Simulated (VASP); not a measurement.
Write the native input for VASP 6.6.1 that does the following.

```yaml
Task: single point
Functional: LDA
Potentials_or_basis: VASP PAW LDA potentials, release 64 (Cd, Te)
Cutoff: 500 eV
k_mesh: 8 × 8 × 8
Occupations: gaussian, width 0.02 eV
Spin: no spin polarisation
Dipole_correction: no
Further_INCAR_settings: ALGO = Normal; EDIFF = 1e-06; NBANDS = 16
```

The structure of CdTe lies in POSCAR:

```
CdTe
1.0
    0.0000000000      3.2049167247      3.2049167247
    3.2049167247      0.0000000000      3.2049167247
    3.2049167247      3.2049167247      0.0000000000
Cd Te
1 1
Direct
    0.0000000000      0.0000000000      0.0000000000
    0.7500000000      0.7500000000      0.7500000000
```

These files were run (other wordings do the same):

INCAR

```
SYSTEM = CdTe
PREC     = Accurate       ! precision mode
ENCUT    = 500            ! plane-wave cutoff, eV
EDIFF    = 1E-6           ! SCF threshold, eV
ISMEAR   = 0              ! smearing method
SIGMA    = 0.02           ! smearing width, eV
LREAL    = .FALSE.        ! projectors in reciprocal space
LASPH    = .TRUE.         ! aspherical terms in the spheres
NELM     = 120            ! most SCF steps
ALGO     = Normal         ! electronic algorithm
ISIF     = 2              ! what is computed and relaxed
LWAVE    = .FALSE.        ! write WAVECAR
LCHARG   = .FALSE.        ! write CHGCAR
NBANDS   = 16             ! bands
GGA_COMPAT= .FALSE.
```

KPOINTS

```
Automatic mesh
0
G
  8 8 8
  0 0 0
```

Potentials or basis: VASP PAW LDA potentials, release 64 (Cd, Te).

Command:

```bash
$ cat potpaw_LDA.64/Cd/POTCAR potpaw_LDA.64/Te/POTCAR > POTCAR
$ mpirun -np 1 vasp_std > vasp.out
```

Results of the run:

- Pressure: 0.2 GPa
- Band gap on the k mesh: 0.65 eV

Caveat: semilocal functionals underestimate gaps, and a narrow one can read as zero; spin-orbit coupling is left out, which moves the levels of the heavy elements.

Run time: 33 s on 1 thread of Intel Xeon 8481C, on a shared host, peak memory 0.18 GiB.
